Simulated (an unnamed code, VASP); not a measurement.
**SnGe3Se4 in VASP and in the unnamed code**

```
CELL_PARAMETERS angstrom
4.12794 0.00000 0.00000
0.00000 4.12794 0.00000
0.00000 0.00000 11.67557
ATOMIC_POSITIONS crystal
Sn 0.50000 0.50000 0.00000
Ge 0.00000 0.00000 0.75000
Ge 0.50000 0.50000 0.50000
Ge 0.00000 0.00000 0.25000
Se 0.00000 0.00000 0.50000
Se 0.50000 0.50000 0.25000
Se 0.00000 0.00000 0.00000
Se 0.50000 0.50000 0.75000
```

Alike in both runs: task single point; functional PBE; k mesh 4 × 4 × 2; occupations gaussian, width 0.1 eV; no spin polarisation.

```csv
,VASP,unnamed code
version,VASP 6.6.1,unnamed code
potentials or method,"VASP PAW PBE potentials, release 64 (Sn_d, Ge_d, Se)","scalar-relativistic, plane waves, PAW"
plane-wave cutoff (eV),520,420
valence electrons in the cell,80,120
```

|  | VASP | unnamed code | unnamed code less VASP |
| --- | --- | --- | --- |
| gap on the k mesh at the Fermi level (eV) | 0.01 | 0.01 | 0.000 |
| least direct gap on the mesh (eV) | 0.01 | 0.01 | 0.000 |
| pressure (GPa) | -2.0 | -2.0 | 0.00 |
| traceless stress, the component that is largest in VASP (GPa) | -0.06 | -0.06 | +0.001 |
| rms of the force components (eV/Å) | 0.118 | 0.118 | -0.0001 |

Atom by atom the forces differ by 0.000 eV/Å (rms over components). VASP's potentials hold 80 valence electrons a cell and the unnamed code's 120, so a difference there can come from the potentials and not from the codes.

Time and hardware:

|  | VASP | unnamed code |
| --- | --- | --- |
| wall time | not given | 4.5 s |
| run on | 1 core | 1 thread |
| processor | Intel Xeon Platinum 8488C (Sapphire Rapids) | Intel Xeon 6975P-C (Granite Rapids) |
| launch command | `mpirun -np 1 vasp_std > vasp.out` | `dft run input.yaml --threads 1 --pin off --max-ram 2560MiB --backend cpu --events-out ev --progress --plain --runs-dir out` |

Each run was timed once on a host shared with other jobs, which can slow it. A run may also have computed things that aren't shown. The unnamed code was a development build.
